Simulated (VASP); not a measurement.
Set up this calculation in VASP 6.6.1, as the native input.

```
Task                   : single point
Functional             : PBE
Potentials or basis    : VASP PAW PBE potentials, release 64 (Cd, F)
Cutoff                 : 520 eV
k mesh                 : 6 × 6 × 4
Occupations            : gaussian, width 0.02 eV
Spin                   : no spin polarisation
Dipole correction      : no
Further INCAR settings : ALGO = Normal; EDIFF = 1e-06; NBANDS = 35
```

The structure of CdF2 lies in POSCAR:

```
CdF2
1.0
    2.9051823104      2.9051823104      0.0000000000
   -2.6996269583      2.6996269583      0.0000000000
    0.0000000000      0.0000000000      5.3992539165
Cd F
2 4
Direct
    0.0000000000      0.0000000000      0.0000000000
    0.5000000000      0.5000000000      0.5000000000
    0.0000000000      0.5000000000      0.7479636354
    0.5000000000      0.0000000000      0.7520363646
    0.5000000000      0.0000000000      0.2479636354
    0.0000000000      0.5000000000      0.2520363646
```

This cell differs from its parent crystal: uniaxial strain along a: +6.0 %.

The input as run:

INCAR

```
SYSTEM = CdF2
PREC = Accurate
ENCUT = 520
EDIFF = 1E-6
ISMEAR = 0
SIGMA = 0.02
LREAL = .FALSE.
LASPH = .TRUE.
NELM = 60
ALGO = Normal
ISIF = 2
LWAVE = .FALSE.
LCHARG = .FALSE.
GGA = PE
NBANDS = 35
```

KPOINTS

```
Automatic mesh
0
G
  6 6 4
  0 0 0
```

Potentials or basis: VASP PAW PBE potentials, release 64 (Cd, F).

Run with:

```bash
$ cat potpaw_PBE.64/Cd/POTCAR potpaw_PBE.64/F/POTCAR > POTCAR
$ mpirun -np 1 vasp_std > vasp.out
```

It gave:

| Property | Result |
| --- | --- |
| Pressure | -1.7 GPa |
| Largest force | 0.007 eV/Å |
| Band gap on the k mesh | 2.75 eV |

Caveat: the cell differs from its parent crystal (uniaxial strain along a: +6.0 %).

It took 91 s on 1 thread of Intel(R) Xeon(R) Platinum 8259CL CPU @ 2.50GHz (Skylake/Cascade Lake), with other jobs on the host, peak memory 0.24 GiB.
